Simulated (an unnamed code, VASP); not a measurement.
HfO2 in VASP and in the unnamed code

Contents of INCAR:

```
SYSTEM = HfO2
  ALGO = Normal
  EDIFF = 1E-6
  EDIFFG = -0.01
  ENCUT = 600
  GGA = PE
  IBRION = 2
  ISIF = 3
  ISMEAR = 0
  LASPH = .True.
  LCHARG = .False.
  LREAL = .False.
  LWAVE = .False.
  NELM = 60
  NSW = 100
  PREC = Accurate
  SIGMA = 0.05
```

The input KPOINTS:

```
k-points
0
Gamma
  8 8 8
  0 0 0
```

File POSCAR:

```
HfO2
1.0
    0.0000000000      2.5488057610      2.5488057610
    2.5488057610      0.0000000000      2.5488057610
    2.5488057610      2.5488057610      0.0000000000
Hf O
1 2
Direct
    0.0688421817     -0.0463334395     -0.0464775288
    0.3188421817      0.2036665605      0.2035224712
    0.6123156367      0.8426668791      0.8429550575
```

Input for the unnamed code:

```yaml
crystal:
  lattice:
    - [0.0, 2.548805761, 2.548805761]
    - [2.548805761, 0.0, 2.548805761]
    - [2.548805761, 2.548805761, 0.0]
  atoms:
    - { symbol: Hf, position: [0.0688421817, -0.0463334395, -0.0464775288] }
    - { symbol: O, position: [0.3188421817, 0.2036665605, 0.2035224712] }
    - { symbol: O, position: [0.6123156367, 0.8426668791, 0.8429550575] }
basis:
  ecutwfc: 420
kpoints:
  mp_grid: { grid: [8, 8, 8] }
hamiltonian:
  xc: pbe
scf:
  occupations: { method: gaussian, width: 0.05 }
output:
  forces: true
  stress: true
  eigenvalues: true
  write_density: true
  write_potential: true
  elf: true
  volumetric_format: npy
relax:
  adjacent_minimum: "off"
  f_tol: 0.01
  max_steps: 80
  cell: { stress_tol: 0.1 }
```

Change from the starting cell: atom 3 moved 0.75 Å; relaxed back.

Alike in both runs: task relaxation of cell and atoms; functional PBE; k mesh 8 × 8 × 8; occupations gaussian, width 0.05 eV; no spin polarisation.

```csv
,VASP,unnamed code
version,VASP 6.6.1,unnamed code
potentials or method,"VASP PAW PBE potentials, release 64 (Hf_pv, O)","scalar-relativistic, plane waves, PAW"
plane-wave cutoff (eV),600,420
valence electrons in the cell,22,38
```

VASP gave:

```
gap on the k mesh at the Fermi level, each at its own relaxed structure (eV)  : 3.80
relaxed volume (Å³/atom)                                                      : 10.86
relaxed length of the cell vector where the two differ most in proportion (Å) : 3.583
```

Q: What did the unnamed code give for the same quantities?

A: gap on the k mesh at the Fermi level, each at its own relaxed structure (eV): 3.75; relaxed volume (Å³/atom): 11.04; relaxed length of the cell vector where the two differ most in proportion (Å): 3.605.

VASP's potentials hold 22 valence electrons a cell and the unnamed code's 38, so a difference there can come from the potentials and not from the codes.

Neither program's run includes spin-orbit coupling.

Run times:

|  | VASP | unnamed code |
| --- | --- | --- |
| wall time | not given | 190 s |
| run on | 1 core | 1 thread |
| processor | AMD EPYC 9R14 (Zen 4) | Arm Neoverse V2 |
| launch command | `mpirun -np 1 vasp_std > vasp.out` | `dft run input.yaml --threads 1 --pin off --max-ram 2560MiB --backend cpu --events-out ev --progress --plain --runs-dir out` |

Each time is that of a single run on a shared host, so it is rough. The unnamed code's time covers its whole relaxation, of 9 steps. The unnamed code was a development build.
